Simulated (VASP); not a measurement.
Write the native input for VASP 6.6.1 that does the following.

```yaml
Task: single point
Functional: PBE
Dispersion: D3(BJ)
Potentials_or_basis: VASP PAW PBE potentials, release 64 (Ge_d)
Cutoff: 410 eV
k_mesh: 3 × 3 × 1
Occupations: gaussian, width 0.1 eV
Spin: no spin polarisation
Dipole_correction: yes
Further_INCAR_settings: ALGO = Normal; EDIFF = 1e-06; NBANDS = 126; NELMDL = -8
```

The structure of Ge lies in POSCAR:

```
Ge
1.0
    8.0601468051      0.0000000000      0.0000000000
   -4.0300734025      6.9802918914      0.0000000000
    0.0000000000      0.0000000000     23.7037764426
Ge
16
Direct
    0.6666666667      0.3333333333      0.3374989643
    0.6666666667      0.8333333333      0.3374989643
    0.1666666667      0.3333333333      0.3374989643
    0.1666666667      0.8333333333      0.3374989643
    0.5000000000      0.5000000000      0.3722037841
    0.5000000000      0.0000000000      0.3722037841
    0.0000000000      0.5000000000      0.3722037841
    0.0000000000      0.0000000000      0.3722037841
    0.0018738518      0.5008747908      0.4815596057
    0.0000000000      0.0000000000      0.4820393343
    0.4991252092      0.5009990610      0.4815596057
    0.4990009390     -0.0018738518      0.4815596057
    0.8326465151      0.6651551282      0.5138770008
    0.8325086131      0.1673534849      0.5138770008
    0.3333333333      0.6666666667      0.5165792548
    0.3348448718      0.1674913869      0.5138770008
```

These files were run (other wordings do the same):

INCAR

```
PREC     = Accurate       # precision mode
ENCUT    = 410            # plane-wave cutoff, eV
EDIFF    = 1E-6           # SCF threshold, eV
ISMEAR   = 0              # smearing method
SIGMA    = 0.1            # smearing width, eV
LREAL    = False          # projectors in reciprocal space
LASPH    = True           # aspherical terms in the spheres
NELM     = 120            # most SCF steps
ALGO     = Normal         # electronic algorithm
ISIF     = 2              # what is computed and relaxed
LWAVE    = False          # write WAVECAR
LCHARG   = False          # write CHGCAR
LDIPOL   = True         
IDIPOL   = 3            
DIPOL    = 0.5 0.5 0.426
GGA      = PE             # functional
IVDW     = 12             # dispersion correction
NBANDS   = 126            # bands
GGA_COMPAT= False        
NELMDL   = -8
```

KPOINTS

```
Automatic mesh
0
Gamma
  3 3 1
```

Potentials or basis: VASP PAW PBE potentials, release 64 (Ge_d).

Run with:

```sh
$ cat potpaw_PBE.64/Ge_d/POTCAR > POTCAR
$ mpirun -np 1 vasp_std > vasp.out
```

Results of the run:

The largest force is 0.145 eV/Å, the band gap on the k mesh is zero (bands 112 and 113 overlap by 0.15 eV) and the dispersion energy per atom is -0.215 eV.

Run time: 21 min on 1 thread of Oxide Virtual Turin-like Processor, with other jobs on the host, peak memory 0.94 GiB.
